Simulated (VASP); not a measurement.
The system is Cu.

```xyz
1
Lattice="0.0000 1.8075 1.8075 1.8075 0.0000 1.8075 1.8075 1.8075 0.0000" Properties=species:S:1:pos:R:3 pbc="T T T"
Cu    0.0000    0.0000    0.0000
```

Base run:

| Item | Value |
| --- | --- |
| Program | VASP 6.6.1 |
| Functional | PBE |
| Potentials or basis | VASP PAW PBE potentials, release 64 (Cu) |
| Cutoff | 600 eV |
| k mesh | 13 × 13 × 13 |
| Occupations | gaussian, width 0.028 eV |
| Spin | no spin polarisation |

Its results: band gap on the k mesh zero (an odd number of electrons rules out a gap without spin polarisation); pressure 2.3 GPa.

Question: The run is repeated on the same cell with these changes: k mesh from 13 × 13 × 13 to 6 × 6 × 6; occupations from gaussian, width 0.028 eV to fermi-dirac, width 0.06 eV. What comes out?

Answer: Band gap on the k mesh zero (an odd number of electrons rules out a gap without spin polarisation); pressure 3.5 GPa.

Caveats: some runs use coarse meshes.

Of two timed runs behind this (PBE single point), the shorter took 3.6 s of wall time and the longer 8.7 s, on one MPI rank of Intel Xeon 8259CL. Launch command: `mpirun -np 1 vasp_std > vasp.out`. The hosts were shared, so the times are rough.
